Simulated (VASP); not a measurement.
Set up this calculation in VASP 6.6.1, as the native input.

```
Task                   : single point
Functional             : PBE
Potentials or basis    : VASP PAW PBE potentials, release 64 (Ti_sv)
Cutoff                 : 400 eV
k mesh                 : 13 × 13 × 1
Occupations            : fermi-dirac, width 0.05 eV
Spin                   : no spin polarisation
Dipole correction      : no
Further INCAR settings : ALGO = Normal; EDIFF = 1e-06; NBANDS = 45; NELMDL = -8
```

The structure of Ti lies in POSCAR:

```
Ti
1.0
    2.9399472392      0.0000000000      0.0000000000
   -1.4699736196      2.5460689949      0.0000000000
    0.0000000000      0.0000000000     27.6197000000
Ti
6
Direct
    0.8333333333      0.1666666667      0.2937321883
    0.1666666667      0.8333333333      0.3719441378
    0.8333333333      0.1666666667      0.4585747038
    0.1666666667      0.8333333333      0.5414253265
    0.8333333333      0.1666666667      0.6280558509
    0.1666666667      0.8333333333      0.7062677927
```

The input as run:

INCAR

```
ALGO = Normal
EDIFF = 1E-6
ENCUT = 400
GGA = PE
GGA_COMPAT = False
ISIF = 2
ISMEAR = -1
LASPH = True
LCHARG = False
LREAL = False
LWAVE = False
NBANDS = 45
NELM = 120
NELMDL = -8
PREC = Accurate
SIGMA = 0.05
```

KPOINTS

```
k-points
0
Gamma
  13 13 1
```

Potentials or basis: VASP PAW PBE potentials, release 64 (Ti_sv).

The run is started by

```bash
$ cat potpaw_PBE.64/Ti_sv/POTCAR > POTCAR
$ mpirun -np 1 vasp_std > vasp.out
```

It gave:

```
Largest force          : 0.011 eV/Å
Band gap on the k mesh : zero (bands 36 and 37 overlap by 1.04 eV)
```

Caveat: there is no dipole correction, which matters where the two faces differ.

Run time: 6.6 min on 1 thread of Intel(R) Xeon(R) Processor (Emerald Rapids), on a shared host, peak memory 0.3 GiB.
